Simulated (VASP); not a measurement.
Write the native input for VASP 6.6.1 that does the following.

* Task: single point
* Functional: PBE
* Potentials or basis: VASP PAW PBE potentials, release 64 (Fe, Pt)
* Cutoff: 520 eV
* k mesh: 10 × 10 × 7
* Occupations: methfessel-paxton, width 0.1 eV
* Spin: collinear spin, ferromagnetic start
* Starting moments: [3.5, 0.0] μB
* Dipole correction: no
* Further INCAR settings: ALGO = Normal; EDIFF = 1e-07; NBANDS = 20

The structure of FePt lies in POSCAR:

```
FePt
1.0
    2.7593396363      0.0000000000      0.0000000000
    0.0000000000      2.7593396363      0.0000000000
    0.0000000000      0.0000000000      3.7689529822
Fe Pt
1 1
Direct
    0.0000000000      0.0000000000      0.0000000000
    0.5000000000      0.5000000000      0.5000000000
```

One way to write it, as run:

INCAR

```
SYSTEM = FePt
PREC = Accurate
ENCUT = 520
EDIFF = 1E-7
ISMEAR = 1
SIGMA = 0.1
LREAL = .False.
LASPH = .True.
NELM = 150
ALGO = Normal
ISIF = 2
LWAVE = .False.
LCHARG = .False.
ISPIN = 2
MAGMOM = 3.5 0
LORBIT = 11
LMAXMIX = 4
GGA = PE
NBANDS = 20
```

KPOINTS

```
Automatic mesh
0
Gamma
  10 10 7
  0 0 0
```

Potentials or basis: VASP PAW PBE potentials, release 64 (Fe, Pt).

Run with:

```console
$ cat potpaw_PBE.64/Fe/POTCAR potpaw_PBE.64/Pt/POTCAR > POTCAR
$ mpirun -np 1 vasp_std > vasp.out
```

It gave:

```json
{
  "Pressure": "-4.7 GPa",
  "Net moment": "3.36 μB per cell",
  "Site moments": "Fe +2.99; Pt +0.35 μB",
  "Valence electrons inside the program's atomic spheres": "Fe 6.91; Pt 9.35"
}
```

Caveat: the cell stands under tension.

It took 49 s on 1 thread of Intel Xeon 8481C, on a shared host, peak memory 0.22 GiB.
